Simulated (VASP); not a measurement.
# BP in VASP: a series of runs, part 2 of 2

VASP 6.6.1. Earlier steps stand in the parts before.

**4. Single point, PBE+D3(BJ) (layers slid over each other)**

INCAR reads:

```
SYSTEM = BP
  PREC = Accurate
  ENCUT = 420
  EDIFF = 1E-6
  ISMEAR = 0
  SIGMA = 0.05
  LREAL = .False.
  LASPH = .True.
  NELM = 120
  ALGO = Normal
  ISIF = 2
  LWAVE = .False.
  LCHARG = .True.
  LDIPOL = .True.
  IDIPOL = 3
  DIPOL = 0.5 0.5 0.377
  GGA = PE
  IVDW = 12
  LELF = .True.
  LVHAR = .True.
  LVACPOTAV = .True.
  NBANDS = 16
  GGA_COMPAT = .False.
  NELMDL = -8
```

KPOINTS reads:

```
Automatic mesh
0
Gamma
  9 9 1
  0 0 0
```

POSCAR reads:

```
BP
1.0
    3.2059829824      0.0000000000      0.0000000000
   -1.6029914912      2.7764627069      0.0000000000
    0.0000000000      0.0000000000     17.5000000000
B P
2 2
Direct
    0.3333333333      0.6666666667      0.2571428571
    0.7777777778      0.2222222222      0.4960000000
    0.6666666667      0.3333333333      0.2571428571
    1.1111111111     -0.1111111111      0.4960000000
```

Potentials or basis: VASP PAW PBE potentials, release 64 (B, P).

Command:

```console
> cat potpaw_PBE.64/B/POTCAR potpaw_PBE.64/P/POTCAR > POTCAR
> mpirun -np 1 vasp_std > vasp.out
```

OUTCAR:

```text
SYSTEM = BP
   PREC = Accurate
   ENCUT = 420
   EDIFF = 1E-6
   ISMEAR = 0
   LREAL = .False.
   LASPH = .True.
   NELM = 120
   ISIF = 2
   GGA = PE
   IVDW = 12
   NELMDL = -8
 IVDW          = 12

 ion  position               nearest neighbor table
   1  0.333  0.667  0.257-   3 1.85   3 1.85   3 1.85
   2  0.778  0.222  0.496-   4 1.85   4 1.85   4 1.85
   3  0.667  0.333  0.257-   1 1.85   1 1.85   1 1.85
   4  0.111  0.889  0.496-   2 1.85   2 1.85   2 1.85

  LATTYP: Found a hexagonal cell.
 ALAT       =     3.2059829824
 C/A-ratio  =     5.4585442581

  Lattice vectors:

 A1 = (   3.2059829824,   0.0000000000,   0.0000000000)
 A2 = (  -1.6029914912,   2.7764627069,   0.0000000000)
 A3 = (   0.0000000000,   0.0000000000,  17.5000000000)

Analysis of symmetry for initial positions (statically):
=====================================================================
 Subroutine PRICEL returns:
 Original cell was already a primitive cell.

 Routine SETGRP: Setting up the symmetry group for a
 hexagonal supercell.

 Subroutine GETGRP returns: Found  2 space group operations
 (whereof  2 operations were pure point group operations)
[... 178 lines left out ...]

 k-point     1 :       0.0000    0.0000    0.0000
  band No.  band energies     occupation
      1     -15.1908      2.00000
      2     -15.1091      2.00000
      3      -5.9224      2.00000
      4      -5.2889      2.00000
      5      -3.1063      2.00000
      6      -3.1056      2.00000
[... 433 lines left out ...]
      3      -9.2464      2.00000
      4      -9.1907      2.00000
      5      -7.0240      2.00000
      6      -6.9759      2.00000
[... 8 lines left out ...]
     15       6.1795      0.00000
     16       7.1356      0.00000

 [... further k-points ...]

------------------------ aborting loop because EDIFF is reached ----------------------------------------

 Edisp (eV)   -0.64222

 E8    (eV) :    -0.2398

  FORCE on cell =-STRESS in cart. coord.  units (eV):
  Direction    XX          YY          ZZ          XY          YZ          ZX
  --------------------------------------------------------------------------------------
  -------------------------------------------------------------------------------------
  Total      -0.23693    -0.21739    -0.37229     0.01692     0.00614    -0.01064
  in kB      -2.43688    -2.23595    -3.82914     0.17402     0.06318    -0.10943
  external pressure =       -2.83 kB  Pullay stress =        0.00 kB

 VOLUME and BASIS-vectors are now :
 -----------------------------------------------------------------------------
  energy-cutoff  :      420.00
  volume of cell :      155.77
      direct lattice vectors                 reciprocal lattice vectors
     3.205982982  0.000000000  0.000000000     0.311916815  0.180085257  0.000000000
    -1.602991491  2.776462707  0.000000000     0.000000000  0.360170514  0.000000000
     0.000000000  0.000000000 17.500000000     0.000000000  0.000000000  0.057142857

 POSITION                                       TOTAL-FORCE (eV/Angst)
 -----------------------------------------------------------------------------------
     -0.00000      1.85098      4.50000        -0.002162      0.001248      0.019157
      2.13732      0.61699      8.68000         0.001910     -0.001103     -0.027190
      1.60299      0.92549      4.50000         0.004707     -0.002718      0.065620
     -1.06866      2.46797      8.68000        -0.004456      0.002573     -0.057587
 -----------------------------------------------------------------------------------
    total drift:                               -0.000006      0.000003     -0.000159

  FREE ENERGIE OF THE ION-ELECTRON SYSTEM (eV)
  ---------------------------------------------------
  free  energy   TOTEN  =       -24.9837416812 eV

  energy  without entropy=      -24.9837416812  energy(sigma->0) =      -24.98374168

 vacuum level on the upper side and lower side of the slab         3.705         3.661
```

stdout:

```text
POSCAR found type information on POSCAR B P
 POSCAR found :  2 types and       4 ions
 scaLAPACK will be used
 LDA part: xc-table for (Slater+PW92), standard interpolation
 POSCAR, INCAR and KPOINTS ok, starting setup
 FFT: planning ... GRIDC
 FFT: planning ... GRID_SOFT
 FFT: planning ... GRID
 WAVECAR not read
 entering main loop
 -----------------------------------------------------------------------------
|                                                                             |
|           W    W    AA    RRRRR   N    N  II  N    N   GGGG   !!!           |
|           W    W   A  A   R    R  NN   N  II  NN   N  G    G  !!!           |
|           W    W  A    A  R    R  N N  N  II  N N  N  G       !!!           |
|           W WW W  AAAAAA  RRRRR   N  N N  II  N  N N  G  GGG   !            |
|           WW  WW  A    A  R   R   N   NN  II  N   NN  G    G                |
|           W    W  A    A  R    R  N    N  II  N    N   GGGG   !!!           |
|                                                                             |
|     Did not find any points to average over, which means that no vacuum     |
|     field-free region was found. Please increase the size of  your cell     |
|     in the dimension of the dipole correction to obtain accurate            |
|     workfunction values.                                                    |
|                                                                             |
 -----------------------------------------------------------------------------
```

Wall time 64 s (1 thread of Intel Xeon 8481C, shared host); peak memory 0.26 GiB.

Results:

| Quantity | Value |
| --- | --- |
| Free energy | -24.9837 eV |
| Largest force | 0.066 eV/Å |
| Band gap on the k mesh | 0.80 eV |
| Dispersion energy per atom | -0.161 eV |

Forces on the atoms (eV/Å):
```
B   -0.002  0.001  0.019
B    0.002 -0.001 -0.027
P    0.005 -0.003  0.066
P   -0.004  0.003 -0.058
```

Levels at points of the mesh, in eV from the valence-band top:
```
           k point  band 5  band 6  band 7  band 8  band 9  band 10  band 11  band 12
(0.00, 0.00, 0.00)   -1.71   -1.71   -1.66   -1.66    3.59     4.45     4.61     4.62
```

Caveat: the cell differs from its parent crystal (layers slid over each other); semilocal functionals underestimate gaps, and a narrow one can read as zero.

**5. Single point, PBE+D3(BJ) (layers slid over each other)**

INCAR reads:

```
ALGO     = Normal         # electronic algorithm
DIPOL    = 0.5 0.5 0.350
EDIFF    = 1E-6           # SCF threshold, eV
ENCUT    = 420            # plane-wave cutoff, eV
GGA      = PE             # functional
GGA_COMPAT= F            
IDIPOL   = 3            
ISIF     = 2              # what is computed and relaxed
ISMEAR   = 0              # smearing method
IVDW     = 12             # dispersion correction
LASPH    = T              # aspherical terms in the spheres
LCHARG   = T              # write CHGCAR
LDIPOL   = T            
LELF     = T              # ELF
LREAL    = F              # projectors in reciprocal space
LVACPOTAV= T            
LVHAR    = T            
LWAVE    = F              # write WAVECAR
NBANDS   = 16             # bands
NELM     = 120            # most SCF steps
NELMDL   = -8           
PREC     = Accurate       # precision mode
SIGMA    = 0.05           # smearing width, eV
```

KPOINTS reads:

```
k-points
0
Gamma
  9 9 1
```

POSCAR reads:

```
BP
1.0
    3.2059829824      0.0000000000      0.0000000000
   -1.6029914912      2.7764627069      0.0000000000
    0.0000000000      0.0000000000     17.5000000000
B P
2 2
Direct
    0.3333333333      0.6666666667      0.2571428571
    0.5555555556      0.4444444444      0.4428571429
    0.6666666667      0.3333333333      0.2571428571
    0.8888888889      0.1111111111      0.4428571429
```

Command:

```console
> cat potpaw_PBE.64/B/POTCAR potpaw_PBE.64/P/POTCAR > POTCAR
> mpirun -np 1 vasp_std > vasp.out
```

Run time: 2.6 min. Hardware: 1 thread of Intel Xeon (Emerald Rapids), shared host; peak memory 0.26 GiB.

The run converged. Its results:

* Free energy: -24.9665 eV
* Largest force: 0.301 eV/Å
* Band gap on the k mesh: 0.79 eV
* Dispersion energy per atom: -0.191 eV

Forces on the atoms (eV/Å):
```
B    0.065 -0.037 -0.158
B   -0.077  0.045  0.035
P   -0.164  0.095 -0.099
P    0.177 -0.102  0.222
```

Levels at points of the mesh, in eV from the valence-band top:
```csv
k point,band 6,band 7,band 8,band 9,band 10,band 11
"(0.00, 0.00, 0.00)",-1.73,-1.59,-1.59,3.95,4.52,4.59
```

Caveat: the cell differs from its parent crystal (layers slid over each other); semilocal functionals underestimate gaps, and a narrow one can read as zero.

**6. Single point, PBE+D3(BJ) (layers slid over each other)**

INCAR reads:

```
  PREC = Accurate
  ENCUT = 420
  EDIFF = 1E-6
  ISMEAR = 0
  SIGMA = 0.05
  LREAL = F
  LASPH = T
  NELM = 120
  ALGO = Normal
  ISIF = 2
  LWAVE = F
  LCHARG = F
  LDIPOL = T
  IDIPOL = 3
  DIPOL = 0.5 0.5 0.357
  GGA = PE
  IVDW = 12
  NBANDS = 16
  GGA_COMPAT = F
  NELMDL = -8
```

KPOINTS reads:

```
Automatic mesh
0
Gamma
  9 9 1
```

POSCAR reads:

```
BP
1.0
    3.2059829824      0.0000000000      0.0000000000
   -1.6029914912      2.7764627069      0.0000000000
    0.0000000000      0.0000000000     17.5000000000
B P
2 2
Direct
    0.3333333333      0.6666666667      0.2571428571
    0.7777777778      0.2222222222      0.4571428571
    0.6666666667      0.3333333333      0.2571428571
    1.1111111111     -0.1111111111      0.4571428571
```

Potentials or basis: VASP PAW PBE potentials, release 64 (B, P).

Command:

```console
> cat potpaw_PBE.64/B/POTCAR potpaw_PBE.64/P/POTCAR > POTCAR
> mpirun -np 1 vasp_std > vasp.out
```

It took 56 s on 1 thread of Intel Xeon (Emerald Rapids), shared host; peak memory 0.26 GiB.

It converged, with:

```yaml
Free_energy: -25.0155 eV
Largest_force: 0.061 eV/Å
Band_gap_on_the_k_mesh: 0.78 eV
Dispersion_energy_per_atom: -0.182 eV
```

Forces on the atoms (eV/Å):
```
B   -0.009  0.005 -0.049
B    0.010 -0.006  0.001
P    0.027 -0.016 -0.003
P   -0.028  0.016  0.052
```

Levels at points of the mesh, in eV from the valence-band top:
```csv
k point,band 6,band 7,band 8,band 9,band 10,band 11
"(0.00, 0.00, 0.00)",-1.70,-1.60,-1.59,3.84,4.58,4.60
```

Caveat: the cell differs from its parent crystal (layers slid over each other); semilocal functionals underestimate gaps, and a narrow one can read as zero.

**7. The runs side by side**

```tsv
cell	gap on the mesh (eV)	largest force (eV/Å)
as given, atomic positions A	0.66	0.08
as given, atomic positions B	0.82	0.05
as given, atomic positions C	0.80	0.07
as given, atomic positions D	0.79	0.30
as given, atomic positions E	0.78	0.06
```

Alike in all rows: task single point; level PBE+D3(BJ); potentials or basis VASP PAW PBE potentials, release 64 (B, P); no spin polarisation; k mesh 9 × 9 × 1; cutoff (eV) 420; smearing gaussian 0.05 eV.

Caveats: semilocal functionals underestimate gaps, and a narrow one can read as zero (at least some runs).

Total energies depend on the potentials used, so only differences within one code and one set of settings carry meaning.
